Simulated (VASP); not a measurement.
## WSe2: single point with PBEsol+D4

System: WSe2, a slab with vacuum.

```
CELL_PARAMETERS angstrom
3.30331 0.00000 0.00000
-1.65165 2.86075 0.00000
0.00000 0.00000 25.04000
ATOMIC_POSITIONS crystal
Se 0.66667 0.33333 0.30470
Se 0.66667 0.33333 0.43704
W 0.33333 0.66667 0.37093
```

```yaml
Program: VASP 6.6.1
Task: single point
Functional: PBEsol
Dispersion: D4
Potentials_or_basis: VASP PAW PBE potentials, release 64 (Se, W_sv)
Cutoff: 400 eV
k_mesh: 12 × 12 × 1
Occupations: gaussian, width 0.04 eV
Spin: no spin polarisation
Dipole_correction: yes
Further_INCAR_settings: ALGO = Normal; EDIFF = 1e-06; NBANDS = 20; NELMDL = -8
```

```
Largest force              : 0.094 eV/Å
Band gap on the k mesh     : 1.55 eV
Dispersion energy per atom : -0.189 eV
```

Forces on the atoms (eV/Å):
```
Se   0.000  0.000 -0.054
Se   0.000  0.000  0.094
W    0.000  0.000 -0.040
```

Levels at points of the mesh, in eV from the valence-band top:
```tsv
k point	band 9	band 10	band 11	band 12	band 13	band 14	band 15	band 16	band 17	band 18
(0.00, 0.00, 0.00)	-2.42	-2.10	-1.27	-1.27	-0.27	2.99	2.99	3.21	3.21	4.37
(0.50, 0.00, 0.00)	-4.20	-3.04	-2.07	-0.98	-0.94	2.40	2.79	3.76	4.38	4.52
```

It took 3.5 min on 1 thread of Intel Xeon 8259CL, with other jobs on the host, peak memory 0.29 GiB.

Caveat: the PAW data sets were made with another functional, which shifts forces and pressure a little; spin-orbit coupling is left out, which moves the levels of the heavy elements.
